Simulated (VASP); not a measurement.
# Be2C in VASP: a series of runs, part 2 of 2

VASP 6.6.1. Earlier steps stand in the parts before.

## Step 3: Single point, PBE

File INCAR:

```
PREC = Accurate
ENCUT = 520
EDIFF = 1E-6
ISMEAR = -1
SIGMA = 0.05
LREAL = Auto
LASPH = True
NELM = 100
ALGO = Normal
ISIF = 2
LWAVE = False
LCHARG = False
GGA = PE
NBANDS = 33
```

File KPOINTS:

```
Automatic mesh
0
Gamma
  5 5 1
```

File POSCAR:

```
Be2C
1.0
    2.9733730000      0.0000000000      0.0000000000
   -1.4183990000      2.6289240000      0.0000000000
    0.0000000000      0.0000000000     20.6355630000
Be C
10 5
Direct
    0.6788479414      0.2597789057     -0.0093723152
    0.2845675300      0.5993718343      0.1170979440
    0.9548651768      0.8620975730      0.2489798316
    0.5098605868      0.0949681314      0.3742854508
    0.2030761159      0.4751632227      0.5122551297
    1.0374113767      0.9652960679      0.0549099630
    0.5924818685      0.2811808177      0.1823802433
    0.3159405451      0.6315564847      0.3047458894
    0.8731188661      0.8109100910      0.4380847763
    0.4993578199      0.1243162602      0.6138870551
    0.7213308304      0.3365559446      0.0823597108
    0.2924551136      0.6469076322      0.2089422033
    0.9201768788      0.8762527939      0.3332859394
    0.5706849761      0.1586614904      0.4635370016
    0.1816522730      0.4895702576      0.5960645222
```

Potentials or basis: VASP PAW PBE potentials, release 64 (Be, C).

Started as:

```sh
> cat potpaw_PBE.64/Be/POTCAR potpaw_PBE.64/C/POTCAR > POTCAR
> mpirun -np 1 vasp_std > vasp.out
```

OUTCAR:

```text
PREC = Accurate
   ENCUT = 520
   EDIFF = 1E-6
   ISMEAR = -1
   LREAL = Auto
   LASPH = True
   NELM = 100
   ISIF = 2
   GGA = PE

 ion  position               nearest neighbor table
   1  0.679  0.260  0.991-  11 1.90   6 2.14   6 2.14   6 2.28
   2  0.285  0.599  0.117-  11 1.64  12 1.90  11 1.95   6 2.04  11 2.08   7 2.09   6 2.11   7 2.24
                             7 2.26   6 2.35
   3  0.955  0.862  0.249-  12 1.65  13 1.74   8 1.91  12 1.94   8 2.04   7 2.07   7 2.19  12 2.23
                             8 2.33
   4  0.510  0.095  0.374-  13 1.77  13 1.84  14 1.85   8 1.88   9 2.12   9 2.12  13 2.22   9 2.30

   5  0.203  0.475  0.512-  15 1.73  14 1.94  14 2.02  14 2.06   9 2.29   9 2.32   9 2.33
   6  0.037  0.965  0.055-  11 1.75  11 1.85  11 1.88   2 2.04   2 2.11   1 2.14   1 2.14   1 2.28
                             2 2.35
   7  0.592  0.281  0.182-  12 1.76  12 1.79  12 1.91   3 2.07  11 2.09   2 2.09   3 2.19   2 2.24
                             2 2.26
   8  0.316  0.632  0.305-  13 1.69  13 1.76   4 1.88   3 1.91  12 1.98   3 2.04  13 2.07   3 2.33

   9  0.873  0.811  0.438-  14 1.75  14 1.79  14 1.90   4 2.12   4 2.12  13 2.17   5 2.29   4 2.30
                             5 2.32   5 2.33
  10  0.499  0.124  0.614-  15 1.71  15 1.79  15 1.83
  11  0.721  0.337  0.082-   2 1.64   6 1.75   6 1.85   6 1.88   1 1.90   2 1.95   2 2.08   7 2.09

  12  0.292  0.647  0.209-   3 1.65   7 1.76   7 1.79   2 1.90   7 1.91   3 1.94   8 1.98   3 2.23

  13  0.920  0.876  0.333-   8 1.69   3 1.74   8 1.76   4 1.77   4 1.84   8 2.07   9 2.17   4 2.22

  14  0.571  0.159  0.464-   9 1.75   9 1.79   4 1.85   9 1.90   5 1.94   5 2.02   5 2.06
  15  0.182  0.490  0.596-  10 1.71   5 1.73  10 1.79  10 1.83

  LATTYP: Found a simple monoclinic cell.
 ALAT       =     2.9733730000
 B/A-ratio  =     6.9401191845
 C/A-ratio  =     1.0046352597
 COS(beta)  =    -0.4748326856

  Lattice vectors:

 A1 = (   2.9733730000,   0.0000000000,   0.0000000000)
 A2 = (   0.0000000000,   0.0000000000, -20.6355630000)
 A3 = (  -1.4183990000,   2.6289240000,   0.0000000000)

Analysis of symmetry for initial positions (statically):
=====================================================================
 Subroutine PRICEL returns:
 Original cell was already a primitive cell.

 Routine SETGRP: Setting up the symmetry group for a
 simple monoclinic supercell.

 Subroutine GETGRP returns: Found  1 space group operations
 (whereof  1 operations were pure point group operations)
 out of a pool of  4 trial point group operations.

The static configuration has the point symmetry C_1 .

Analysis of symmetry for dynamics (positions and initial velocities):
=====================================================================
 Subroutine PRICEL returns:
 Original cell was already a primitive cell.

 Routine SETGRP: Setting up the symmetry group for a
 simple monoclinic supercell.

 Subroutine GETGRP returns: Found  1 space group operations
 (whereof  1 operations were pure point group operations)
 out of a pool of  4 trial point group operations.

The dynamic configuration has the point symmetry C_1 .

 Subroutine INISYM returns: Found  1 space group operations
 (whereof  1 operations are pure point group operations),
[... 93 lines left out ...]
   number of dos      NEDOS =    301   number of ions     NIONS =     15
   total plane-waves  NPLWV =  92160
   dimension x,y,z NGX =    24 NGY =   24 NGZ =  160
   dimension x,y,z NGXF=    48 NGYF=   48 NGZF=  320
   ions per type =              10   5
   NGX,Y,Z   is equivalent  to a cutoff of  13.42, 13.36, 12.89 a.u.
   NGXF,Y,Z  is equivalent  to a cutoff of  26.84, 26.71, 25.78 a.u.
 SYSTEM =  unknown system
   PREC   = accura    normal or accurate (medium, high low for compatibility)
   ISTART =      0    job   : 0-new  1-cont  2-samecut
   ICHARG =      2    charge: 1-file 2-atom 10-const
   ISPIN  =      1    spin polarized calculation?
   LNONCOLLINEAR =      F non collinear calculations
   LSORBIT =      F    spin-orbit coupling
   LASPH  =      T    aspherical Exc in radial PAW
   ENCUT  =  520.0 eV  38.22 Ry    6.18 a.u.   5.53  5.55 38.37*2*pi/ulx,y,z
   NELM   =    100;   NELMIN=  2; NELMDL= -5     # of ELM steps
   EDIFF  = 0.1E-05   stopping-criterion for ELM
   LREAL  =      T    real-space projection
   EDIFFG = 0.1E-04   stopping-criterion for IOM
   NSW    =      0    number of steps for IOM
   IBRION =     -1    ionic relax: 0-MD 1-quasi-New 2-CG
   NFREE  =      0    steps in history (QN), initial steepest desc. (CG)
   ISIF   =      2    stress and relaxation
   ISYM   =      2    0-nonsym 1-usesym 2-fastsym
   POTIM  = 0.5000    time-step for ionic-motion
   TEBEG  =    0.0;   TEEND  =   0.0 temperature during run
   PSTRESS=    0.0 pullay stress
   NELECT =      40.0000    total number of electrons
   NUPDOWN=      -1.0000    fix difference up-down
   EMIN   =  10.00;   EMAX   =-10.00  energy-range for DOS
   EFERMI =   0.00;   METHOD = LEGACY
   ISMEAR =    -1;   SIGMA  =   0.05  broadening in eV -4-tet -1-fermi 0-gaus
   EFERMI_NEDOS =   21; number of points for ismear=-14 and -15
   IALGO  =     38    algorithm
   IMIX   =      4    mixing-type and parameters
     AMIX     =   0.40;   BMIX     =  1.00
     AMIX_MAG =   1.60;   BMIX_MAG =  1.00
  volume/ion in A,a.u.               =      10.75        72.57
  Fermi-wavevector in a.u.,A,eV,Ry     =   1.028522  1.943625 14.393025  1.057857
  Thomas-Fermi vector in A             =   2.162523
   LORBIT       =      0    0 simple, 1 ext, 2 COOP (PROOUT), +10 PAW based schemes
   GGA     = PE    functional components
[... 5 lines left out ...]
 non-spin polarized calculation
  energy-cutoff  :      520.00
  volume of cell :      161.30
 maximum number of plane-waves:      4390
 NGX is ok and might be reduce to    24
   NGX = 11   NGY = 11   NGZ = 77

 number of electron      40.0000000 magnetization

 Free energy of the ion-electron system (eV)
  ---------------------------------------------------
  ext. energy  EPLUGINS =         0.00000000
  ---------------------------------------------------
  free energy    TOTEN  =       -79.45794478 eV

  energy without entropy =      -79.41875899  energy(sigma->0) =      -79.43835189

 E-fermi :   2.4848     XC(G=0):  -8.4890

 val. band max:        2.4214046682   @ k =  -0.4000   0.4000   0.0000
 cond. band min:       2.5093699595   @ k =   0.2000   0.0000   0.0000
 fundamental gap:      0.0879652913
 Fermi energy:         2.4847952633

 k-point     1 :       0.0000    0.0000    0.0000
  band No.  band energies     occupation
      1     -11.9166      2.00000
      2     -11.2037      2.00000
      3     -10.3547      2.00000
      4      -9.6492      2.00000
      5      -8.0393      2.00000
      6      -5.2771      2.00000
[... 444 lines left out ...]
     31       9.8552      0.00000
     32      10.3536      0.00000
 [bands above 32 left out]

------------------------ aborting loop because EDIFF is reached ----------------------------------------

  FORCE on cell =-STRESS in cart. coord.  units (eV):
  Direction    XX          YY          ZZ          XY          YZ          ZX
  --------------------------------------------------------------------------------------
  -------------------------------------------------------------------------------------
  Total        1.7770333      2.0152719     -1.4658460     -2.4207854      1.5974271      3.1073861
  in kB       17.6507187     20.0170694    -14.5597919    -24.0449085     15.8667461     30.8646993
  external PRESSURE =       7.7026654 kB  Pullay stress =       0.0000000 kB

 VOLUME and BASIS-vectors are now :
 -----------------------------------------------------------------------------
  energy-cutoff  :      520.00
  volume of cell :      161.30
      direct lattice vectors                 reciprocal lattice vectors
     2.973373000  0.000000000  0.000000000     0.336318383  0.181455857  0.000000000
    -1.418399000  2.628924000  0.000000000     0.000000000  0.380383762  0.000000000
     0.000000000  0.000000000 20.635563000     0.000000000  0.000000000  0.048460030

 POSITION                                       TOTAL-FORCE (eV/Angst)
 -----------------------------------------------------------------------------------
      1.65000      0.68294     20.44216        -0.058036      0.558350      0.281990
     -0.00402      1.57570      2.41638         1.815520      1.172787      0.676118
      1.61637      2.26639      5.13784        -2.253796      1.586653     -1.277695
      1.38130      0.24966      7.72359         0.506832      2.038181      0.561737
     -0.07015      1.24917     10.57067         0.117526     -0.078177     -0.851132
     -1.25794      2.53769      1.13310        -0.339128      0.571079     -0.176489
      1.36284      0.73920      3.76352         0.977009      0.255175     -0.267011
      0.04361      1.66031      6.28860        -0.108068     -2.648996     -0.337403
      1.44591      2.13182      9.04013         0.615334      0.029535      0.780595
      1.30845      0.32682     12.66791         0.400286      0.393942      0.133199
      1.66741      0.88478      1.69954        -2.181347     -2.153923     -0.140963
     -0.04800      1.70067      4.31164         1.419449     -1.536447      0.117611
      1.49315      2.30360      6.87754         0.349934      0.447750      0.996791
      1.47181      0.41711      9.56535        -0.935398     -0.246371     -0.654035
     -0.15429      1.28704     12.30013        -0.326117     -0.389538      0.156689
 -----------------------------------------------------------------------------------
    total drift:                               -0.007738      0.001668      0.001719

  FREE ENERGIE OF THE ION-ELECTRON SYSTEM (eV)
  ---------------------------------------------------
  free  energy   TOTEN  =       -79.4579447828 eV

  energy  without entropy=      -79.4187589893  energy(sigma->0) =      -79.43835189
```

Wall time 5.6 min (1 thread of AMD EPYC, shared host); peak memory 0.25 GiB.

What came out:

- Free energy: -79.4579 eV
- Largest force: 3.069 eV/Å
- Band gap on the k mesh: zero (band 20 reaches 3.96 eV, above the bottom of band 21 at 2.25 eV)

Forces on the atoms (eV/Å):
```
Be  -0.058  0.558  0.282
Be   1.816  1.173  0.676
Be  -2.254  1.587 -1.278
Be   0.507  2.038  0.562
Be   0.118 -0.078 -0.851
Be  -0.339  0.571 -0.176
Be   0.977  0.255 -0.267
Be  -0.108 -2.649 -0.337
Be   0.615  0.030  0.781
Be   0.400  0.394  0.133
C   -2.181 -2.154 -0.141
C    1.419 -1.536  0.118
C    0.350  0.448  0.997
C   -0.935 -0.246 -0.654
C   -0.326 -0.390  0.157
```

Caveat: the k points lie up to 0.48 Å⁻¹ apart.
